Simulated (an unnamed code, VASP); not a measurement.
## Two plane-wave programs on Ti

The input INCAR:

```
ALGO = Fast
EDIFF = 1E-6
ENCUT = 520
GGA = PS
ISIF = 2
ISMEAR = 0
LASPH = True
LCHARG = False
LREAL = False
LWAVE = False
NBANDS = 19
NELM = 100
PREC = Accurate
SIGMA = 0.15
```

Contents of KPOINTS:

```
k-points
0
Gamma
  24 24 14
```

POSCAR

```
Ti
1.0
    2.9401721273      0.0000000000      0.0000000000
   -1.4700860637      2.5462637538      0.0000000000
    0.0000000000      0.0000000000      4.4677330012
Ti
2
Direct
    0.3333333333      0.6666666667      0.2500000000
    0.6666666667      0.3333333333      0.7500000000
```

Input for the unnamed code:

```yaml
crystal:
  lattice:
    - [2.9401721273, 0.0, 0.0]
    - [-1.4700860637, 2.5462637538, 0.0]
    - [0.0, 0.0, 4.4677330012]
  atoms:
    - { symbol: Ti, position: [0.3333333333, 0.6666666667, 0.25] }
    - { symbol: Ti, position: [0.6666666667, 0.3333333333, 0.75] }
basis:
  ecutwfc: 420
kpoints:
  mp_grid: { grid: [24, 24, 14] }
hamiltonian:
  xc: pbesol
scf:
  occupations: { method: gaussian, width: 0.15 }
output:
  forces: true
  stress: true
  eigenvalues: true
```

Alike in both runs: task single point; functional PBEsol; k mesh 24 × 24 × 14; occupations gaussian, width 0.15 eV; no spin polarisation.

|  | VASP | unnamed code |
| --- | --- | --- |
| version | VASP 6.6.1 | unnamed code |
| potentials or method | VASP PAW PBE potentials, release 64 (Ti_sv) | scalar-relativistic, plane waves, PAW |
| plane-wave cutoff (eV) | 520 | 420 |
| valence electrons in the cell | 24 | 24 |

|  | VASP | unnamed code | unnamed code less VASP |
| --- | --- | --- | --- |
| gap on the k mesh at the Fermi level (eV) | none | none | - |
| pressure (GPa) | -0.4 | 0.2 | +0.51 |
| traceless stress, the component that is largest in VASP (GPa) | 3.04 | 3.06 | +0.018 |

VASP's potentials were made for PBE, not for PBEsol. A gap of «none» marks a metal or a gap that the smearing closes.

How long it took:

|  | unnamed code | VASP |
| --- | --- | --- |
| wall time | 5.8 s | not given |
| run on | 1 thread | 1 core |
| processor | Intel Xeon 6975P-C (Granite Rapids) | Intel Xeon Platinum 8375C (Ice Lake) |
| launch command | `dft run input.yaml --threads 1 --pin off --max-ram 2560MiB --backend cpu --events-out ev --progress --plain --runs-dir out` | `mpirun -np 1 vasp_std > vasp.out` |

Each time is that of a single run on a shared host, so it is rough. A run may also have computed things that aren't shown. The unnamed code was a development build. These times show the scale of the cost.
